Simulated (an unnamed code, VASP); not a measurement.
# MgO in VASP and in the unnamed code

```xyz
2
Lattice="0.0000 2.1006 2.1006 2.1006 0.0000 2.1006 2.1006 2.1006 0.0000" Properties=species:S:1:pos:R:3 pbc="T T T"
Mg    0.0000    0.0000    0.0000
O     2.1006    2.1006    2.1006
```

Alike in both runs: functional HSE06; k mesh 10 × 10 × 10; occupations gaussian, width 0.02 eV; no spin polarisation.

The unnamed code relaxed the structure, and its values are those at the end. VASP's run is a single point on that final structure, the one shown.

|  | VASP | unnamed code |
| --- | --- | --- |
| version | VASP 6.6.1 | unnamed code |
| potentials or method | VASP PAW PBE potentials, release 64 (Mg, O) | scalar-relativistic, plane waves, PAW |
| plane-wave cutoff (eV) | 520 | 420 |
| valence electrons in the cell | 8 | 16 |

```tsv
	VASP	unnamed code	unnamed code less VASP
gap on the k mesh at the Fermi level (eV)	6.52	6.57	+0.046
least direct gap on the mesh (eV)	6.52	6.57	+0.046
pressure (GPa)	-0.3	0.0	+0.29
```

The functional is the same, so the differences come from potentials, cutoffs and numerics. VASP's potentials hold 8 valence electrons a cell and the unnamed code's 16, so a difference there can come from the potentials and not from the codes.

Time and hardware:

- unnamed code: 43 s of wall time on 8 threads of an Intel Xeon at 2.1 GHz (Emerald Rapids), started by `dft run input.yaml --threads 8 --pin off --max-ram 20480MiB --backend cpu --events-out ev --progress --plain --runs-dir out`.

Each time is that of a single run on a host shared with other jobs, which can slow it. The unnamed code's time covers its whole relaxation, of 4 steps. The unnamed code was a development build. These times show the scale of the cost.
